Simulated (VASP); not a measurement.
# Be4InN (P4/mmm) in VASP: further runs, part 2 of 2

VASP 6.6.1. The steps go on from the part before.

**3. Relaxation of cell and atoms, PBE**

This run uses another cell than the first one, of 10.30 Å³/atom.

Contents of INCAR:

```
  ALGO = Normal
  EDIFF = 1E-7
  EDIFFG = -0.04
  ENCUT = 600
  GGA = PE
  GGA_COMPAT = F
  IBRION = 2
  ISIF = 3
  ISMEAR = 0
  LASPH = T
  LCHARG = F
  LREAL = F
  LWAVE = F
  NELM = 120
  NELMIN = 4
  NSW = 90
  PREC = Accurate
  SIGMA = 0.1
```

Contents of KPOINTS:

```
k-points
0
Gamma
  6 6 4
```

Contents of POSCAR:

```
Be4InN
1.0
    3.3363331000      0.0000000000      0.0000000000
    0.0000000000      3.3363331000      0.0000000000
    0.0000000000      0.0000000000      5.5494403300
Be In N
4 1 1
Direct
    0.5000000000      0.0000000000      0.6975501200
    0.0000000000      0.5000000000      0.3024498800
    0.5000000000      0.0000000000      0.3024498800
    0.0000000000      0.5000000000      0.6975501200
    0.0000000000      0.0000000000      0.0000000000
    0.5000000000      0.5000000000      0.5000000000
```

Potentials or basis: VASP PAW PBE potentials, release 64 (Be, In_d, N).

Launch:

```console
$ cat potpaw_PBE.64/Be/POTCAR potpaw_PBE.64/In_d/POTCAR potpaw_PBE.64/N/POTCAR > POTCAR
$ mpirun -np 1 vasp_std > vasp.out
```

Run time: 6.6 min. Hardware: 1 thread of Intel Xeon 8481C, shared host; peak memory 0.22 GiB.

The run converged. Its results:

* Free energy: -23.9603 eV
* Relaxed volume: 10.99 Å³/atom
* Relaxed cell: a = 2.996 Å, b = 2.996 Å, c = 7.343 Å, α = 90.00°, β = 90.00°, γ = 90.00°
* Space group after relaxing (to 0.1 Å): P4/mmm (No. 123)
* Energy gained by relaxing: 173.5 meV/atom
* Ionic steps: 14
* Pressure after relaxing: 0.0 GPa
* Largest force after relaxing: 0.016 eV/Å
* Band gap on the k mesh: zero (bands 13 and 14 overlap by 2.54 eV)

Forces on the atoms (eV/Å):
```
Be   0.000  0.000  0.016
Be   0.000  0.000 -0.016
Be   0.000  0.000 -0.016
Be   0.000  0.000  0.016
In   0.000  0.000  0.000
N    0.000  0.000  0.000
```

Stress tensor (GPa, compression positive):
```
 0.01  0.00  0.00
 0.00  0.01  0.00
 0.00  0.00 -0.10
```

The path:
| step | energy change (eV) | largest force (eV/Å) | pressure (GPa) | volume (Å³) |
| --- | --- | --- | --- | --- |
| 1 | 0.0000 | 0.8277 | 6.52 | 61.77 |
| 2 | -0.2773 | 0.4470 | -1.66 | 65.56 |
| 3 | -0.3131 | 0.3472 | -4.60 | 67.52 |
| 4 | -0.4882 | 0.2028 | -2.37 | 65.42 |
| 5 | -0.6442 | 0.5166 | 9.60 | 58.96 |
| 6 | -0.6768 | 0.2265 | 4.12 | 61.24 |
| 7 | -0.6812 | 0.3030 | 5.49 | 60.61 |
| 8 | -0.7597 | 0.3317 | 5.92 | 60.68 |
| 9 | -0.8920 | 0.4621 | 9.00 | 60.54 |
| 10 | -1.0243 | 0.0265 | 2.90 | 64.02 |
| 11 | -1.0314 | 0.1330 | 0.84 | 65.45 |
| 12 | -1.0319 | 0.1021 | 1.23 | 65.16 |
| 13 | -1.0394 | 0.0346 | 0.50 | 65.60 |
| 14 | -1.0409 | 0.0165 | -0.03 | 65.92 |

Final structure:
```xyz
6
Lattice="2.9963 0.0000 0.0000 0.0000 2.9963 0.0000 0.0000 0.0000 7.3427" Properties=species:S:1:pos:R:3 pbc="T T T"
Be    1.4982    0.0000    4.8498
Be    0.0000    1.4982    2.4928
Be    1.4982    0.0000    2.4928
Be    0.0000    1.4982    4.8498
In    0.0000    0.0000    0.0000
N     1.4982    1.4982    3.6713
```

Levels at points of the mesh, in eV from the Fermi level:
```csv
k point,band 9,band 10,band 11,band 12,band 13,band 14,band 15,band 16,band 17
"(0.00, 0.00, 0.00)",-5.68,-5.68,-4.21,-2.61,0.74,2.24,2.24,4.45,4.60
"(0.50, 0.00, 0.00)",-5.29,-4.87,-4.64,-4.27,0.18,0.41,1.20,2.79,5.79
"(0.50, 0.50, 0.00)",-7.98,-5.04,-3.06,-1.07,-1.07,0.20,0.49,1.36,1.36
"(0.00, 0.00, 0.50)",-6.55,-5.67,-5.67,-0.44,-0.10,2.08,2.08,4.45,4.99
"(0.50, 0.00, 0.50)",-5.90,-4.87,-3.37,-3.24,-2.01,-1.27,3.30,3.65,4.61
"(0.50, 0.50, 0.50)",-7.98,-5.00,-3.32,-1.21,-1.21,0.40,1.75,2.06,2.92
```

Caveat: a cell axis changed by over 15 % at a fixed basis, so the end point is rough; spin-orbit coupling is left out, which moves the levels of the heavy elements.

**4. Single point, PBE, collinear spin, ferromagnetic start**

Contents of INCAR:

```
SYSTEM = Be4InN
  ALGO = Normal
  EDIFF = 1E-6
  ENCUT = 600
  GGA = PE
  GGA_COMPAT = .False.
  ISIF = 2
  ISMEAR = 0
  ISPIN = 2
  LASPH = .True.
  LCHARG = .False.
  LORBIT = 11
  LREAL = .False.
  LWAVE = .False.
  MAGMOM = 0 0 0 0 0 1
  NBANDS = 26
  NELM = 200
  PREC = Accurate
  SIGMA = 0.1
```

Contents of KPOINTS:

```
k-points
0
Gamma
  6 6 2
  0 0 0
```

Contents of POSCAR:

```
Be4InN
1.0
    2.9677733310      0.0000000000      0.0000000000
    0.0000000000      2.9677733310      0.0000000000
    0.0000000000      0.0000000000      7.7218295670
Be In N
4 1 1
Direct
    0.5000000000      0.0000000000      0.6540316358
    0.0000000000      0.5000000000      0.3459683642
    0.5000000000      0.0000000000      0.3459683642
    0.0000000000      0.5000000000      0.6540316358
    0.0000000000      0.0000000000      0.0000000000
    0.5000000000      0.5000000000      0.5000000000
```

Potentials or basis: VASP PAW PBE potentials, release 64 (Be, In_d, N).

Launch:

```console
$ cat potpaw_PBE.64/Be/POTCAR potpaw_PBE.64/In_d/POTCAR potpaw_PBE.64/N/POTCAR > POTCAR
$ mpirun -np 1 vasp_std > vasp.out
```

OUTCAR:

```text
SYSTEM = Be4InN
   EDIFF = 1E-6
   ENCUT = 600
   GGA = PE
   ISIF = 2
   ISMEAR = 0
   ISPIN = 2
   LASPH = .True.
   LORBIT = 11
   LREAL = .False.
   NELM = 200
   PREC = Accurate

 ion  position               nearest neighbor table
   1  0.500  0.000  0.654-   6 1.90   6 1.90   4 2.10   4 2.10   4 2.10   4 2.10   3 2.38   5 3.06
                             5 3.06
   2  0.000  0.500  0.346-   6 1.90   6 1.90   3 2.10   3 2.10   3 2.10   3 2.10   4 2.38   5 3.06
                             5 3.06
   3  0.500  0.000  0.346-   6 1.90   6 1.90   2 2.10   2 2.10   2 2.10   2 2.10   1 2.38   5 3.06
                             5 3.06
   4  0.000  0.500  0.654-   6 1.90   6 1.90   1 2.10   1 2.10   1 2.10   1 2.10   2 2.38   5 3.06
                             5 3.06
   5  0.000  0.000  0.000-   1 3.06   2 3.06   3 3.06   4 3.06   2 3.06   4 3.06   1 3.06   3 3.06

   6  0.500  0.500  0.500-   1 1.90   2 1.90   3 1.90   4 1.90   1 1.90   3 1.90   2 1.90   4 1.90

  LATTYP: Found a simple tetragonal cell.
 ALAT       =     2.9677733310
 C/A-ratio  =     2.6018933071

  Lattice vectors:

 A1 = (   2.9677733310,   0.0000000000,   0.0000000000)
 A2 = (   0.0000000000,   2.9677733310,   0.0000000000)
 A3 = (   0.0000000000,   0.0000000000,   7.7218295670)

Analysis of symmetry for initial positions (statically):
=====================================================================
 Subroutine PRICEL returns:
 Original cell was already a primitive cell.

 Routine SETGRP: Setting up the symmetry group for a
 simple tetragonal supercell.

 Subroutine GETGRP returns: Found 16 space group operations
 (whereof 16 operations were pure point group operations)
 out of a pool of 16 trial point group operations.

The static configuration has the point symmetry D_4h.

Analysis of symmetry for dynamics (positions and initial velocities):
=====================================================================
 Subroutine PRICEL returns:
 Original cell was already a primitive cell.

 Routine SETGRP: Setting up the symmetry group for a
 simple tetragonal supercell.

 Subroutine GETGRP returns: Found 16 space group operations
 (whereof 16 operations were pure point group operations)
 out of a pool of 16 trial point group operations.

The dynamic configuration has the point symmetry D_4h.

Analysis of structural, dynamic, and magnetic symmetry:
=====================================================================
 Subroutine PRICEL returns:
 Original cell was already a primitive cell.

 Routine SETGRP: Setting up the symmetry group for a
 simple tetragonal supercell.

 Subroutine GETGRP returns: Found 16 space group operations
 (whereof 16 operations were pure point group operations)
 out of a pool of 16 trial point group operations.

The overall configuration has the point symmetry D_4h.

 Subroutine INISYM returns: Found 16 space group operations
 (whereof 16 operations are pure point group operations),
 and found     1 'primitive' translations

----------------------------------------------------------------------------------------

                                     Primitive cell

  volume of cell :      68.0114

  direct lattice vectors                    reciprocal lattice vectors
     2.967773331  0.000000000  0.000000000     0.336952957  0.000000000  0.000000000
     0.000000000  2.967773331  0.000000000     0.000000000  0.336952957  0.000000000
[... 98 lines left out ...]
   PSTRESS=    0.0 pullay stress
   NELECT =      26.0000    total number of electrons
   NUPDOWN=      -1.0000    fix difference up-down
   EMIN   =  10.00;   EMAX   =-10.00  energy-range for DOS
   EFERMI =   0.00;   METHOD = LEGACY
   ISMEAR =     0;   SIGMA  =   0.10  broadening in eV -4-tet -1-fermi 0-gaus
   EFERMI_NEDOS =   21; number of points for ismear=-14 and -15
   IALGO  =     38    algorithm
   IMIX   =      4    mixing-type and parameters
     AMIX     =   0.40;   BMIX     =  1.00
     AMIX_MAG =   1.60;   BMIX_MAG =  1.00
  volume/ion in A,a.u.               =      11.34        76.49
  Fermi-wavevector in a.u.,A,eV,Ry     =   1.188152  2.245282 19.207420  1.411706
  Thomas-Fermi vector in A             =   2.324288
   LORBIT       =     11    0 simple, 1 ext, 2 COOP (PROOUT), +10 PAW based schemes
   GGA     = PE    functional components
   LHFCALC =     F    Hartree Fock is set to
   AEXX    =    0.0000 exact exchange contribution
   IVDW    =     0    specifies the selected vdW correction
   LEPSILON=     F    determine dielectric tensor
   LRPA    =     F    only Hartree local field effects (RPA)
 spin polarized calculation
 Gauss-broadening in eV      SIGMA  =   0.10
  energy-cutoff  :      600.00
  volume of cell :       68.01
 maximum number of plane-waves:      2284
 NGX is ok and might be reduce to    24

 number of electron      26.0000000 magnetization       0.0028509

 Free energy of the ion-electron system (eV)
  ---------------------------------------------------
  ext. energy  EPLUGINS =         0.00000000
  ---------------------------------------------------
  free energy    TOTEN  =       -23.92395044 eV

  energy without entropy =      -23.90508731  energy(sigma->0) =      -23.91451887

 E-fermi :   7.1913     XC(G=0): -10.4328

 val. band max:        7.1325422011   @ k =   0.3333   0.1667   0.5000
 cond. band min:       7.2033278878   @ k =   0.3333   0.1667   0.0000
 fundamental gap:      0.0707856867
 Fermi energy:         7.1913413807

 spin component 1

 k-point     1 :       0.0000    0.0000    0.0000
  band No.  band energies     occupation
      1     -11.1732      1.00000
      2      -7.9609      1.00000
      3      -7.6495      1.00000
      4      -7.2304      1.00000
      5      -7.2304      1.00000
      6      -7.0892      1.00000
[... 549 lines left out ...]
     24      15.8871      0.00000
     25      17.4246      0.00000
 Fermi energy:         7.1913413807

 spin component 2

 k-point     1 :       0.0000    0.0000    0.0000
  band No.  band energies     occupation
      1     -11.1728      1.00000
      2      -7.9608      1.00000
      3      -7.6494      1.00000
      4      -7.2303      1.00000
      5      -7.2303      1.00000
      6      -7.0891      1.00000
[... 549 lines left out ...]
     24      15.8879      0.00000
     25      17.4252      0.00000
 [bands above 25 left out]

------------------------ aborting loop because EDIFF is reached ----------------------------------------

  FORCE on cell =-STRESS in cart. coord.  units (eV):
  Direction    XX          YY          ZZ          XY          YZ          ZX
  --------------------------------------------------------------------------------------
  -------------------------------------------------------------------------------------
  Total        0.0105157      0.0105157      0.1225548      0.0000000      0.0000000      0.0000000
  in kB        0.2477239      0.2477239      2.8870831      0.0000000      0.0000000      0.0000000
  external PRESSURE =       1.1275103 kB  Pullay stress =       0.0000000 kB

 VOLUME and BASIS-vectors are now :
 -----------------------------------------------------------------------------
  energy-cutoff  :      600.00
  volume of cell :       68.01
      direct lattice vectors                 reciprocal lattice vectors
     2.967773331  0.000000000  0.000000000     0.336952957  0.000000000  0.000000000
     0.000000000  2.967773331  0.000000000     0.000000000  0.336952957  0.000000000
     0.000000000  0.000000000  7.721829567     0.000000000  0.000000000  0.129502988

 POSITION                                       TOTAL-FORCE (eV/Angst)
 -----------------------------------------------------------------------------------
      1.48389      0.00000      5.05032         0.000000     -0.000000     -0.109882
      0.00000      1.48389      2.67151         0.000000      0.000000      0.109882
      1.48389      0.00000      2.67151         0.000000     -0.000000      0.109882
      0.00000      1.48389      5.05032        -0.000000     -0.000000     -0.109882
      0.00000      0.00000      0.00000         0.000000      0.000000      0.000000
      1.48389      1.48389      3.86091         0.000000      0.000000      0.000000
 -----------------------------------------------------------------------------------
    total drift:                                0.000000      0.000000      0.000000

  FREE ENERGIE OF THE ION-ELECTRON SYSTEM (eV)
  ---------------------------------------------------
  free  energy   TOTEN  =       -23.9239504394 eV

  energy  without entropy=      -23.9050873070  energy(sigma->0) =      -23.91451887

 total charge

# of ion       s       p       d       tot
------------------------------------------
    1        0.412   0.651   0.000   1.063
    2        0.412   0.651   0.000   1.063
    3        0.412   0.651   0.000   1.063
    4        0.412   0.651   0.000   1.063
    5        0.977   0.559   9.868  11.404
    6        1.242   2.474   0.000   3.716
--------------------------------------------------
tot          3.865   5.639   9.868  19.372

 magnetization (x)

# of ion       s       p       d       tot
------------------------------------------
    1        0.000   0.000   0.000   0.000
    2        0.000   0.000   0.000   0.000
    3        0.000   0.000   0.000   0.000
    4        0.000   0.000   0.000   0.000
    5        0.000   0.000   0.000   0.000
    6        0.000   0.000   0.000   0.000
--------------------------------------------------
tot          0.000   0.001   0.000   0.001
```

Wall time 67 s (1 thread of Intel Xeon 8481C, shared host); peak memory 0.24 GiB.

Results:

```
Free energy                                           : -23.9240 eV
Pressure                                              : 0.1 GPa
Largest force                                         : 0.110 eV/Å
Band gap on the k mesh                                : zero (filled and empty bands overlap)
Net moment                                            : 0.00 μB per cell
Valence electrons inside the program's atomic spheres : Be 1.06; In 11.40; N 3.72
```

Forces on the atoms (eV/Å):
```
Be   0.000  0.000 -0.110
Be   0.000  0.000  0.110
Be   0.000  0.000  0.110
Be   0.000  0.000 -0.110
In   0.000  0.000  0.000
N    0.000  0.000  0.000
```

Caveat: the k points lie up to 0.41 Å⁻¹ apart, too coarse for converged energies and pressures of a metal; spin-orbit coupling is left out, which moves the levels of the heavy elements.

**5. Overview**

```csv
task,spin,cell,k mesh,gap on the mesh (eV),pressure (GPa),largest force (eV/Å)
single point,off,"a = 2.968, b = 2.968, c = 7.722 Å, 6 atoms, atomic positions A",6 × 6 × 4,none,0.1,0.01
relaxation of cell and atoms,off,"relaxed from a = 3.336, b = 3.336, c = 5.549 Å, 6 atoms, atomic positions B",6 × 6 × 4,none,0.0,0.02
single point,"collinear, ferromagnetic start","a = 2.968, b = 2.968, c = 7.722 Å, 6 atoms, atomic positions A",6 × 6 × 2,none,0.1,0.11
```

Alike in all rows: level PBE; potentials or basis VASP PAW PBE potentials, release 64 (Be, In_d, N); cutoff (eV) 600; smearing gaussian 0.1 eV.

Caveats: some runs use coarse meshes; spin-orbit coupling is left out, which moves the levels of the heavy elements; a cell axis changed by over 15 % at a fixed basis, so the end point is rough (at least some runs).

Absolute energies hang on the potentials; compare differences alone.

The gap in the log of VASP goes by the Fermi energy; the results here count the filled bands.